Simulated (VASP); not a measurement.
# V (Im-3m) in VASP: relaxation of cell and atoms with PBE+D3(BJ)

Aim: the relaxation of cell and atoms of V with PBE+D3(BJ).

Program: VASP 6.6.1. These are calculated values, not measurements. Logs are shortened: lines on timing, memory, paths and dates and some standing lists are left out, and cuts for length are marked.

## 1. The cell of the first run

Symmetry: Im-3m, No. 229, cubic system. The conventional cell has a = 3.026 Å, b = 3.026 Å, c = 3.026 Å, α = 90.00°, β = 90.00°, γ = 90.00°. Within 3.5 Å of V (site symmetry m-3m) lie 14 V at 2.62 to 3.03 Å.

## 2. Relaxation of cell and atoms, PBE+D3(BJ)

Contents of INCAR:

```
PREC     = Accurate       # precision mode
ENCUT    = 500            # plane-wave cutoff, eV
EDIFF    = 1E-7           # SCF threshold, eV
ISMEAR   = 0              # smearing method
SIGMA    = 0.1            # smearing width, eV
LREAL    = F              # projectors in reciprocal space
LASPH    = T              # aspherical terms in the spheres
NELM     = 120            # most SCF steps
ALGO     = Normal         # electronic algorithm
ISIF     = 3              # what is computed and relaxed
LWAVE    = F              # write WAVECAR
LCHARG   = F              # write CHGCAR
GGA      = PE             # functional
IVDW     = 12             # dispersion correction
IBRION   = 2              # ionic algorithm
NSW      = 100            # ionic steps
EDIFFG   = -0.05          # ionic threshold
GGA_COMPAT= F            
NELMIN   = 4
```

Contents of KPOINTS:

```
Automatic mesh
0
Gamma
  10 10 10
```

Contents of POSCAR:

```
V
1.0
   -1.5129450000      1.5129450000      1.5129450000
    1.5129450000     -1.5129450000      1.5129450000
    1.5129450000      1.5129450000     -1.5129450000
V
1
Direct
    0.0000000000      0.0000000000      0.0000000000
```

Potentials or basis: VASP PAW PBE potentials, release 64 (V_sv).

Run with:

```
cat potpaw_PBE.64/V_sv/POTCAR > POTCAR
mpirun -np 1 vasp_std > vasp.out
```

OUTCAR:

```text
PREC = Accurate
   ENCUT = 500
   EDIFF = 1E-7
   ISMEAR = 0
   LREAL = F
   LASPH = T
   NELM = 120
   ISIF = 3
   GGA = PE
   IVDW = 12
   IBRION = 2
   NSW = 100
   EDIFFG = -0.05
   NELMIN = 4
 IVDW          = 12

 ion  position               nearest neighbor table
   1  0.000  0.000  0.000-

  LATTYP: Found a body centered cubic cell.
 ALAT       =     3.0258900000

  Lattice vectors:

 A1 = (  -1.5129450000,   1.5129450000,   1.5129450000)
 A2 = (   1.5129450000,  -1.5129450000,   1.5129450000)
 A3 = (   1.5129450000,   1.5129450000,  -1.5129450000)

Analysis of symmetry for initial positions (statically):
=====================================================================
 Subroutine PRICEL returns:
 Original cell was already a primitive cell.

 Routine SETGRP: Setting up the symmetry group for a
 body centered cubic supercell.

 Subroutine GETGRP returns: Found 48 space group operations
 (whereof 48 operations were pure point group operations)
 out of a pool of 48 trial point group operations.

The static configuration has the point symmetry O_h .

Analysis of symmetry for dynamics (positions and initial velocities):
=====================================================================
 Subroutine PRICEL returns:
 Original cell was already a primitive cell.

 Routine SETGRP: Setting up the symmetry group for a
 body centered cubic supercell.

 Subroutine GETGRP returns: Found 48 space group operations
 (whereof 48 operations were pure point group operations)
 out of a pool of 48 trial point group operations.

The dynamic configuration has the point symmetry O_h .

 Subroutine INISYM returns: Found 48 space group operations
 (whereof 48 operations are pure point group operations),
 and found     1 'primitive' translations

----------------------------------------------------------------------------------------

                                     Primitive cell

  volume of cell :      13.8525

  direct lattice vectors                    reciprocal lattice vectors
    -1.512945000  1.512945000  1.512945000     0.000000000  0.330481280  0.330481280
     1.512945000 -1.512945000  1.512945000     0.330481280  0.000000000  0.330481280
     1.512945000  1.512945000 -1.512945000     0.330481280  0.330481280  0.000000000

  length of vectors
     2.620497609  2.620497609  2.620497609     0.467371108  0.467371108  0.467371108

  position of ions in fractional coordinates (direct lattice)
     0.000000000  0.000000000  0.000000000

  ion indices of the primitive-cell ions
[... 62 lines left out ...]
   NGX,Y,Z   is equivalent  to a cutoff of  12.69, 12.69, 12.69 a.u.
   NGXF,Y,Z  is equivalent  to a cutoff of  25.38, 25.38, 25.38 a.u.
 SYSTEM =  unknown system
   PREC   = accura    normal or accurate (medium, high low for compatibility)
   ISTART =      0    job   : 0-new  1-cont  2-samecut
   ICHARG =      2    charge: 1-file 2-atom 10-const
   ISPIN  =      1    spin polarized calculation?
   LNONCOLLINEAR =      F non collinear calculations
   LSORBIT =      F    spin-orbit coupling
   LASPH  =      T    aspherical Exc in radial PAW
   ENCUT  =  500.0 eV  36.75 Ry    6.06 a.u.   4.78  4.78  4.78*2*pi/ulx,y,z
   NELM   =    120;   NELMIN=  4; NELMDL= -5     # of ELM steps
   EDIFF  = 0.1E-06   stopping-criterion for ELM
   LREAL  =      F    real-space projection
   EDIFFG = -.5E-01   stopping-criterion for IOM
   NSW    =    100    number of steps for IOM
   IBRION =      2    ionic relax: 0-MD 1-quasi-New 2-CG
   NFREE  =      1    steps in history (QN), initial steepest desc. (CG)
   ISIF   =      3    stress and relaxation
   ISYM   =      2    0-nonsym 1-usesym 2-fastsym
   POTIM  = 0.5000    time-step for ionic-motion
   TEBEG  =    0.0;   TEEND  =   0.0 temperature during run
   PSTRESS=    0.0 pullay stress
   NELECT =      13.0000    total number of electrons
   NUPDOWN=      -1.0000    fix difference up-down
   EMIN   =  10.00;   EMAX   =-10.00  energy-range for DOS
   EFERMI =   0.00;   METHOD = LEGACY
   ISMEAR =     0;   SIGMA  =   0.10  broadening in eV -4-tet -1-fermi 0-gaus
   EFERMI_NEDOS =   21; number of points for ismear=-14 and -15
   IALGO  =     38    algorithm
   IMIX   =      4    mixing-type and parameters
     AMIX     =   0.40;   BMIX     =  1.00
     AMIX_MAG =   1.60;   BMIX_MAG =  1.00
  volume/ion in A,a.u.               =      13.85        93.48
  Fermi-wavevector in a.u.,A,eV,Ry     =   1.602801  3.028854 34.952953  2.568970
  Thomas-Fermi vector in A             =   2.699564
   LORBIT       =      0    0 simple, 1 ext, 2 COOP (PROOUT), +10 PAW based schemes
   GGA     = PE    functional components
   LHFCALC =     F    Hartree Fock is set to
   AEXX    =    0.0000 exact exchange contribution
   IVDW    =    12    specifies the selected vdW correction
   LEPSILON=     F    determine dielectric tensor
   LRPA    =     F    only Hartree local field effects (RPA)
 conjugate gradient relaxation of ions
 non-spin polarized calculation
 Gauss-broadening in eV      SIGMA  =   0.10
  energy-cutoff  :      500.00
  volume of cell :       13.85
 maximum number of plane-waves:       370
   NGX =  9   NGY =  9   NGZ =  9

--------------------------------------- Ionic step        1  -------------------------------------------

 number of electron      12.9999996 magnetization

 Free energy of the ion-electron system (eV)
  ---------------------------------------------------
  ext. energy  EPLUGINS =         0.00000000
  ---------------------------------------------------
  free energy    TOTEN  =        -8.99166727 eV

  energy without entropy =       -8.98350396  energy(sigma->0) =       -8.98758562

 E-fermi :   9.3443     XC(G=0): -12.7597

 val. band max:        9.3121287268   @ k =   0.3000   0.0000   0.0000
 cond. band min:       9.3632613374   @ k =  -0.4000   0.4000   0.1000
 fundamental gap:      0.0511326106
 Fermi energy:         9.3442785061

 k-point     1 :       0.0000    0.0000    0.0000
  band No.  band energies     occupation
      1     -54.4418      2.00000
      2     -27.7840      2.00000
      3     -27.7840      2.00000
      4     -27.7840      2.00000
      5       2.8370      2.00000
      6       9.7335      0.00000
      7       9.7335      0.00000
      8       9.7335      0.00000
      9      11.6695      0.00000
     10      11.6695      0.00000
[... 376 lines left out ...]
--------------------------------------- Ionic step        3  -------------------------------------------

 number of electron      13.0000001 magnetization

 Free energy of the ion-electron system (eV)
  ---------------------------------------------------
  ext. energy  EPLUGINS =         0.00000000
  ---------------------------------------------------
  free energy    TOTEN  =        -8.98062035 eV

  energy without entropy =       -8.97041345  energy(sigma->0) =       -8.97551690

 E-fermi :  10.1809     XC(G=0): -13.1177

 val. band max:       10.1690163656   @ k =   0.1000   0.1000   0.0000
 cond. band min:      10.2171322334   @ k =  -0.2000   0.3000   0.1000
 fundamental gap:      0.0481158678
 Fermi energy:        10.1809021646

 k-point     1 :       0.0000    0.0000    0.0000
  band No.  band energies     occupation
      1     -53.5366      2.00000
      2     -26.7703      2.00000
      3     -26.7703      2.00000
      4     -26.7703      2.00000
      5       3.5207      2.00000
      6      10.5745      0.00000
      7      10.5745      0.00000
      8      10.5745      0.00000
      9      12.6783      0.00000
     10      12.6783      0.00000
[... 331 lines left out ...]
  FREE ENERGIE OF THE ION-ELECTRON SYSTEM (eV)
  ---------------------------------------------------
  free  energy   TOTEN  =        -9.6870757566 eV

  energy  without entropy=       -9.6768688554  energy(sigma->0) =       -9.68197231

 reached required accuracy - stopping structural energy minimisation
```

OSZICAR:

```text
N       E                     dE             d eps       ncg     rms          rms(c)
DAV:   1     0.860850321357E+02    0.86085E+02   -0.71679E+03   940   0.139E+03
DAV:   2    -0.893781700908E+01   -0.95023E+02   -0.93060E+02   962   0.363E+02
DAV:   3    -0.104299609013E+02   -0.14921E+01   -0.14750E+01   978   0.539E+01
[... 28 lines left out ...]
DAV:   5    -0.898065291512E+01   -0.10500E-03   -0.36444E-04   954   0.278E-01    0.454E-02
DAV:   6    -0.898062177299E+01    0.31142E-04   -0.46929E-05   940   0.926E-02    0.527E-03
DAV:   7    -0.898062097909E+01    0.79389E-06   -0.66107E-07   940   0.128E-02    0.146E-03
DAV:   8    -0.898062025406E+01    0.72503E-06   -0.11569E-08   470   0.160E-03    0.294E-04
DAV:   9    -0.898062034955E+01   -0.95494E-07   -0.87288E-10   470   0.529E-04
   3 F= -.96870758E+01 E0= -.96819723E+01  d E =-.358637E-01
```

CONTCAR:

```text
V
   1.00000000000000
    -1.4800551375583244    1.4800551375583244    1.4800551375583244
     1.4800551375583244   -1.4800551375583244    1.4800551375583244
     1.4800551375583244    1.4800551375583244   -1.4800551375583244
  V
     1
Direct
     0.0000000000000000    0.0000000000000000    0.0000000000000000

  0.00000000E+00  0.00000000E+00  0.00000000E+00
```

Run time: 22 s. Hardware: 1 thread of Intel Xeon 8481C, shared host; peak memory 0.14 GiB.

What came out:

* Free energy: -9.6871 eV
* Relaxed volume: 12.97 Å³/atom
* Relaxed cell: a = 2.564 Å, b = 2.564 Å, c = 2.564 Å, α = 109.47°, β = 109.47°, γ = 109.47°
* Space group after relaxing (to 0.1 Å): Im-3m (No. 229)
* Energy gained by relaxing: 35.9 meV/atom
* Ionic steps: 3
* Pressure after relaxing: -0.3 GPa
* Band gap on the k mesh: zero (an odd number of electrons rules out a gap without spin polarisation)
* Dispersion energy per atom: -0.706 eV

Step by step:
```csv
step,energy change (eV),largest force (eV/Å),pressure (GPa),volume (Å³)
1,0.0000,0.0000,-12.08,13.85
2,0.0286,0.0000,20.08,11.86
3,-0.0359,0.0000,-0.30,12.97
```

Final structure:
```yaml
crystal:
  lattice:
    - [-1.48006, 1.48006, 1.48006]
    - [1.48006, -1.48006, 1.48006]
    - [1.48006, 1.48006, -1.48006]
  atoms:
    - { symbol: V, position: [0.00000, 0.00000, 0.00000] }
```

The gap in the log of VASP goes by the Fermi energy; the results here count the filled bands.